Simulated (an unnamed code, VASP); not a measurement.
Zr2N: VASP beside the unnamed code

The input INCAR:

```
SYSTEM = Zr2N
ALGO = Normal
DIPOL = 0.5 0.5 0.400
EDIFF = 1E-6
ENCUT = 520
GGA = PE
GGA_COMPAT = .FALSE.
IDIPOL = 3
ISIF = 2
ISMEAR = 0
IVDW = 12
LASPH = .TRUE.
LCHARG = .FALSE.
LDIPOL = .TRUE.
LREAL = .FALSE.
LWAVE = .FALSE.
NBANDS = 38
NELM = 120
NELMDL = -8
PREC = Accurate
SIGMA = 0.1
```

KPOINTS

```
k-points
0
G
  12 12 1
  0 0 0
```

POSCAR

```
Zr2N
1.0
    3.2174033418      0.0000000000      0.0000000000
   -1.6087016709      2.7863530283      0.0000000000
    0.0000000000      0.0000000000     22.4910054321
Zr N
4 2
Direct
    0.3333333333      0.6666666667      0.3110355710
    0.6666666667      0.3333333333      0.2000799837
    0.0000000000      1.1666666667      0.5998400326
    0.3333333333      0.8333333333      0.4888844454
    0.0000000000      0.0000000000      0.2555577773
   -0.3333333333      0.5000000000      0.5443622390
```

Input for the unnamed code:

```yaml
crystal:
  lattice:
    - [3.2174033418, 0.0, 0.0]
    - [-1.6087016709, 2.7863530283, 0.0]
    - [0.0, 0.0, 22.4910054321]
  atoms:
    - { symbol: Zr, position: [0.3333333333, 0.6666666667, 0.311035571] }
    - { symbol: Zr, position: [0.6666666667, 0.3333333333, 0.2000799837] }
    - { symbol: "N", position: [0.0, 0.0, 0.2555577773] }
    - { symbol: Zr, position: [0.0, 1.1666666667, 0.5998400326] }
    - { symbol: Zr, position: [0.3333333333, 0.8333333333, 0.4888844454] }
    - { symbol: "N", position: [-0.3333333333, 0.5, 0.544362239] }
basis:
  ecutwfc: 420
kpoints:
  mp_grid: { grid: [12, 12, 1] }
hamiltonian:
  xc: pbe
  pseudopotentials: { kind: paw, paw: { folder: soft_1 } }
  dispersion: d3bj
scf:
  occupations: { method: gaussian, width: 0.1 }
output:
  forces: true
  eigenvalues: true
efield:
  axis: 3
  dipole_correction: true
  ramp_width: 0.04
```

Alike in both runs: task single point; functional PBE; dispersion D3(BJ); k mesh 12 × 12 × 1; occupations gaussian, width 0.1 eV; no spin polarisation.

|  | VASP | unnamed code |
| --- | --- | --- |
| version | VASP 6.6.1 | unnamed code |
| potentials or method | VASP PAW PBE potentials, release 64 (Zr_sv, N), cutoff 520 eV | scalar-relativistic, plane waves, PAW |
| valence electrons in the cell | 58 | 58 |

|  | VASP | unnamed code | unnamed code less VASP |
| --- | --- | --- | --- |
| gap on the k mesh at the Fermi level (eV) | none | none | - |
| rms of the force components (eV/Å) | 0.388 | 0.379 | -0.0094 |

A gap of «none» marks a metal or a gap that the smearing closes. The unnamed code's warnings: vacuum density over bound.

Time and hardware:

|  | VASP | unnamed code |
| --- | --- | --- |
| wall time | not given | 91 s |
| run on | 1 core | 1 thread |
| processor | virtual AMD Turin | Arm Neoverse N1 |
| launch command | `mpirun -np 1 vasp_std > vasp.out` | `dft run input.yaml --threads 1 --pin off --max-ram 3072MiB --backend cpu --events-out ev --progress --plain --runs-dir out` |

Each run was timed once on a host shared with other jobs, which can slow it. A run may also have computed things that aren't shown. The unnamed code was a development build. These times show the scale of the cost.
